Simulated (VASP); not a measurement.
# ZrSb4S3 (Pm) in VASP: single point with PBE

Aim: the single point of ZrSb4S3 with PBE.

Everything below comes from runs of VASP 6.6.1. Logs are shortened: lines on timing, memory, paths and dates and some standing lists are left out, and cuts for length are marked.

## (1) The cell of the first run

It takes space group Pm (No. 6, monoclinic). The conventional cell has a = 4.179 Å, b = 3.909 Å, c = 13.166 Å, α = 90.00°, β = 97.25°, γ = 90.00°. Within 4.0 Å of Zr (site symmetry m) lie 7 Sb at 2.94 to 3.10 Å and 2 Zr at 3.91 Å. Sb (site symmetry m) has 4 Zr at 2.94 Å and 10 Sb at 3.42 to 4.18 Å and 1 S at 3.54 Å within 4.2 Å. Within 3.3 Å of Sb (site symmetry m) lie 6 S at 2.53 to 3.25 Å. Sb (site symmetry m) has 2 S at 2.57 Å and 2 Zr at 2.97 to 2.98 Å and 2 Sb at 3.42 Å within 3.5 Å. Within 3.6 Å of Sb (site symmetry m) lie 5 S at 2.61 to 3.53 Å and 1 Zr at 3.10 Å and 2 Sb at 3.43 Å. Within 3.6 Å of S (site symmetry m) lie 6 Sb at 2.61 to 3.54 Å. Within 3.5 Å of S (site symmetry m) lie 3 Sb at 2.57 to 2.85 Å and 2 S at 3.42 Å. Within 3.6 Å of S (site symmetry m) lie 5 Sb at 2.53 to 3.53 Å and 2 S at 3.42 Å.

The cell was generated, and may not be a known phase.

## (2) Single point, PBE

Input file INCAR:

```
  PREC = Accurate
  ENCUT = 520
  EDIFF = 1E-6
  ISMEAR = 0
  SIGMA = 0.1
  LREAL = F
  LASPH = T
  NELM = 60
  ALGO = Normal
  ISIF = 2
  LWAVE = F
  LCHARG = F
  GGA = PE
  NBANDS = 35
```

Input file KPOINTS:

```
Automatic mesh
0
Gamma
  8 8 4
```

Input file POSCAR:

```
ZrSb4S3
1.0
    4.1791055914      0.0000000000     -0.0093976466
    0.0000000000      3.9094211191      0.0000000000
   -1.6324275836      0.0000000000     13.0639513974
Zr Sb S
1 4 3
Direct
    0.7714171000      0.0000000000      0.3952560293
    0.2506032040      0.5000000000      0.3426838389
    0.6626885247      0.5000000000      0.8774828915
    0.3340096716      0.0000000000      0.5576720474
    0.5473368075      0.0000000000      0.1616162154
    0.8595642245      0.5000000000      0.0878544030
    0.2853463441      0.5000000000      0.6818469713
    0.2890321636      0.0000000000      0.8955866133
```

Potentials or basis: VASP PAW PBE potentials, release 64 (Zr_sv, Sb, S).

Started as:

```bash
cat potpaw_PBE.64/Zr_sv/POTCAR potpaw_PBE.64/Sb/POTCAR potpaw_PBE.64/S/POTCAR > POTCAR
mpirun -np 1 vasp_std > vasp.out
```

OUTCAR:

```text
PREC = Accurate
   ENCUT = 520
   EDIFF = 1E-6
   ISMEAR = 0
   LREAL = F
   LASPH = T
   NELM = 60
   ISIF = 2
   GGA = PE

 ion  position               nearest neighbor table
   1  0.771  0.000  0.395-   2 2.94   2 2.94   2 2.94   2 2.94   4 2.97   4 2.98   5 3.10
   2  0.251  0.500  0.343-   1 2.94   1 2.94   1 2.94   1 2.94   4 3.42   4 3.42   5 3.43   5 3.43

   3  0.663  0.500  0.877-   8 2.53   8 2.53   6 2.79   7 2.85   8 3.25   8 3.25
   4  0.334  0.000  0.558-   7 2.57   7 2.57   1 2.97   1 2.98   2 3.42   2 3.42
   5  0.547  0.000  0.162-   6 2.61   6 2.61   1 3.10   2 3.43   2 3.43
   6  0.860  0.500  0.088-   5 2.61   5 2.61   3 2.79
   7  0.285  0.500  0.682-   4 2.57   4 2.57   3 2.85
   8  0.289  0.000  0.896-   3 2.53   3 2.53   3 3.25   3 3.25

  LATTYP: Found a simple monoclinic cell.
 ALAT       =     4.1791161577
 B/A-ratio  =     0.9354660104
 C/A-ratio  =     3.1503186777
 COS(beta)  =    -0.1262234292

  Lattice vectors:

 A1 = (   4.1791055914,   0.0000000000,  -0.0093976466)
 A2 = (   0.0000000000,   3.9094211191,   0.0000000000)
 A3 = (  -1.6324275836,   0.0000000000,  13.0639513974)

Analysis of symmetry for initial positions (statically):
=====================================================================
 Subroutine PRICEL returns:
 Original cell was already a primitive cell.

 Routine SETGRP: Setting up the symmetry group for a
 simple monoclinic supercell.

 Subroutine GETGRP returns: Found  2 space group operations
 (whereof  2 operations were pure point group operations)
 out of a pool of  4 trial point group operations.

The static configuration has the point symmetry C_1h.

Analysis of symmetry for dynamics (positions and initial velocities):
=====================================================================
 Subroutine PRICEL returns:
 Original cell was already a primitive cell.

 Routine SETGRP: Setting up the symmetry group for a
 simple monoclinic supercell.

 Subroutine GETGRP returns: Found  2 space group operations
 (whereof  2 operations were pure point group operations)
 out of a pool of  4 trial point group operations.

The dynamic configuration has the point symmetry C_1h.

 Subroutine INISYM returns: Found  2 space group operations
 (whereof  2 operations are pure point group operations),
 and found     1 'primitive' translations

----------------------------------------------------------------------------------------

[... 109 lines left out ...]
   NFREE  =      0    steps in history (QN), initial steepest desc. (CG)
   ISIF   =      2    stress and relaxation
   ISYM   =      2    0-nonsym 1-usesym 2-fastsym
   POTIM  = 0.5000    time-step for ionic-motion
   TEBEG  =    0.0;   TEEND  =   0.0 temperature during run
   PSTRESS=    0.0 pullay stress
   NELECT =      50.0000    total number of electrons
   NUPDOWN=      -1.0000    fix difference up-down
   EMIN   =  10.00;   EMAX   =-10.00  energy-range for DOS
   EFERMI =   0.00;   METHOD = LEGACY
   ISMEAR =     0;   SIGMA  =   0.10  broadening in eV -4-tet -1-fermi 0-gaus
   EFERMI_NEDOS =   21; number of points for ismear=-14 and -15
   IALGO  =     38    algorithm
   IMIX   =      4    mixing-type and parameters
     AMIX     =   0.40;   BMIX     =  1.00
     AMIX_MAG =   1.60;   BMIX_MAG =  1.00
  volume/ion in A,a.u.               =      26.67       179.99
  Fermi-wavevector in a.u.,A,eV,Ry     =   1.009289  1.907279 13.859760  1.018664
  Thomas-Fermi vector in A             =   2.142208
   LORBIT       =      0    0 simple, 1 ext, 2 COOP (PROOUT), +10 PAW based schemes
   GGA     = PE    functional components
   LHFCALC =     F    Hartree Fock is set to
   AEXX    =    0.0000 exact exchange contribution
   IVDW    =     0    specifies the selected vdW correction
   LEPSILON=     F    determine dielectric tensor
   LRPA    =     F    only Hartree local field effects (RPA)
 non-spin polarized calculation
 Gauss-broadening in eV      SIGMA  =   0.10
  energy-cutoff  :      520.00
  volume of cell :      213.38
 maximum number of plane-waves:      5785
   NGX = 15   NGY = 15   NGZ = 49

 number of electron      50.0000001 magnetization

 Free energy of the ion-electron system (eV)
  ---------------------------------------------------
  ext. energy  EPLUGINS =         0.00000000
  ---------------------------------------------------
  free energy    TOTEN  =       -38.88007757 eV

  energy without entropy =      -38.87581631  energy(sigma->0) =      -38.87794694

 E-fermi :   6.1909     XC(G=0):  -9.4530

 val. band max:        6.1653684150   @ k =   0.2500   0.1250   0.5000
 cond. band min:       6.2538487118   @ k =   0.5000   0.5000   0.5000
 fundamental gap:      0.0884802967
 Fermi energy:         6.1909308326

 k-point     1 :       0.0000    0.0000    0.0000
  band No.  band energies     occupation
      1     -43.1592      2.00000
      2     -21.2456      2.00000
      3     -21.2013      2.00000
      4     -21.1342      2.00000
      5      -8.3949      2.00000
      6      -7.5458      2.00000
[... 901 lines left out ...]
     34       9.5611      0.00000
     35      10.3142      0.00000

 [... further k-points ...]

------------------------ aborting loop because EDIFF is reached ----------------------------------------

  FORCE on cell =-STRESS in cart. coord.  units (eV):
  Direction    XX          YY          ZZ          XY          YZ          ZX
  --------------------------------------------------------------------------------------
  -------------------------------------------------------------------------------------
  Total       -0.0401280     -0.1149137     -0.0981826      0.0000000      0.0000000      0.0072534
  in kB       -0.3013072     -0.8628473     -0.7372192      0.0000000      0.0000000      0.0544631
  external PRESSURE =      -0.6337912 kB  Pullay stress =       0.0000000 kB

 VOLUME and BASIS-vectors are now :
 -----------------------------------------------------------------------------
  energy-cutoff  :      520.00
  volume of cell :      213.38
      direct lattice vectors                 reciprocal lattice vectors
     4.179105591  0.000000000 -0.009397647     0.239352907  0.000000000  0.029908737
     0.000000000  3.909421119  0.000000000     0.000000000  0.255792346  0.000000000
    -1.632427584  0.000000000 13.063951397     0.000172180  0.000000000  0.076568034

 POSITION                                       TOTAL-FORCE (eV/Angst)
 -----------------------------------------------------------------------------------
      2.57861      0.00000      5.15636         0.002777      0.000000      0.003696
      0.48789      1.95471      4.47445         0.001873      0.000000     -0.005108
      1.33702      1.95471     11.45717         0.018455      0.000000      0.011665
      0.48550      0.00000      7.28226        -0.000410      0.000000     -0.001125
      2.02355      0.00000      2.10620        -0.006224      0.000000      0.004992
      3.44879      1.95471      1.13965         0.003765      0.000000     -0.005749
      0.07943      1.95471      8.90493        -0.001543      0.000000     -0.003237
     -0.25408      0.00000     11.69718        -0.018693      0.000000     -0.005134
 -----------------------------------------------------------------------------------
    total drift:                               -0.000393     -0.000000     -0.000764

  FREE ENERGIE OF THE ION-ELECTRON SYSTEM (eV)
  ---------------------------------------------------
  free  energy   TOTEN  =       -38.8800775685 eV

  energy  without entropy=      -38.8758163058  energy(sigma->0) =      -38.87794694
```

OSZICAR:

```text
N       E                     dE             d eps       ncg     rms          rms(c)
DAV:   1     0.356149257434E+03    0.35615E+03   -0.19952E+04  6300   0.121E+03
DAV:   2    -0.425993853245E+01   -0.36041E+03   -0.34722E+03  7667   0.259E+02
DAV:   3    -0.386080622098E+02   -0.34348E+02   -0.33575E+02  9204   0.776E+01
DAV:   4    -0.403573917424E+02   -0.17493E+01   -0.17355E+01  9488   0.157E+01
DAV:   5    -0.404708928746E+02   -0.11350E+00   -0.11347E+00  9049   0.280E+00    0.149E+01
DAV:   6    -0.390220727466E+02    0.14488E+01   -0.39748E+00  7663   0.835E+00    0.849E+00
DAV:   7    -0.389511024131E+02    0.70970E-01   -0.16878E+00  8555   0.549E+00    0.407E+00
DAV:   8    -0.388782192966E+02    0.72883E-01   -0.39431E-01  7971   0.275E+00    0.129E+00
DAV:   9    -0.388799956372E+02   -0.17763E-02   -0.50442E-02  9456   0.917E-01    0.649E-01
DAV:  10    -0.388800420998E+02   -0.46463E-04   -0.14164E-02  7420   0.529E-01    0.207E-01
DAV:  11    -0.388799697575E+02    0.72342E-04   -0.19852E-03  7629   0.218E-01    0.752E-02
DAV:  12    -0.388800253643E+02   -0.55607E-04   -0.22567E-04  8005   0.637E-02    0.406E-02
DAV:  13    -0.388800654735E+02   -0.40109E-04   -0.46509E-05  7548   0.350E-02    0.132E-02
DAV:  14    -0.388800731676E+02   -0.76941E-05   -0.73761E-06  7832   0.131E-02    0.644E-03
DAV:  15    -0.388800768984E+02   -0.37308E-05   -0.31920E-06  6137   0.747E-03    0.225E-03
DAV:  16    -0.388800775685E+02   -0.67014E-06   -0.45507E-07  4771   0.310E-03
   1 F= -.38880078E+02 E0= -.38877947E+02  d E =-.426126E-02
```

stdout:

```text
POSCAR found type information on POSCAR ZrSbS
 POSCAR found :  3 types and       8 ions
 scaLAPACK will be used
 LDA part: xc-table for (Slater+PW92), standard interpolation
 POSCAR, INCAR and KPOINTS ok, starting setup
 FFT: planning ... GRIDC
 FFT: planning ... GRID_SOFT
 FFT: planning ... GRID
 WAVECAR not read
 entering main loop
```

It took 14 min on 1 thread of Oxide Virtual Turin-like, shared host; peak memory 0.68 GiB.

Results:

```yaml
Free_energy: -38.8801 eV
Pressure: -0.1 GPa
Largest_force: 0.022 eV/Å
Band_gap_on_the_k_mesh: zero (bands 25 and 26 overlap by 0.28 eV)
```

Forces in eV/Å, atoms in the order of the input:
```
Zr   0.003  0.000  0.004
Sb   0.002  0.000 -0.005
Sb   0.018  0.000  0.012
Sb   0.000  0.000 -0.001
Sb  -0.006  0.000  0.005
S    0.004  0.000 -0.006
S   -0.002  0.000 -0.003
S   -0.019  0.000 -0.005
```

Levels at points of the mesh, in eV from the Fermi level:
```tsv
k point	band 23	band 24	band 25	band 26	band 27	band 28
(0.00, 0.00, 0.00)	-0.86	-0.36	-0.35	-0.30	0.90	0.94
(0.50, 0.00, 0.00)	-0.89	-0.69	-0.21	0.42	0.66	0.91
(0.00, 0.50, 0.00)	-1.54	-0.74	-0.24	0.28	0.92	1.28
(0.50, 0.50, 0.00)	-2.03	-1.13	-0.84	0.18	1.18	1.42
(0.00, 0.00, 0.50)	-0.80	-0.43	-0.37	0.09	0.90	0.94
(0.50, 0.00, 0.50)	-1.18	-0.54	-0.23	0.30	0.64	0.91
(0.00, 0.50, 0.50)	-1.35	-0.76	-0.22	0.19	0.28	1.28
(0.50, 0.50, 0.50)	-2.18	-1.47	-0.90	0.06	1.34	1.71
```

Caveat: spin-orbit coupling is left out, which moves the levels of the heavy elements.

The gap in the log of VASP goes by the Fermi energy; the results here count the filled bands.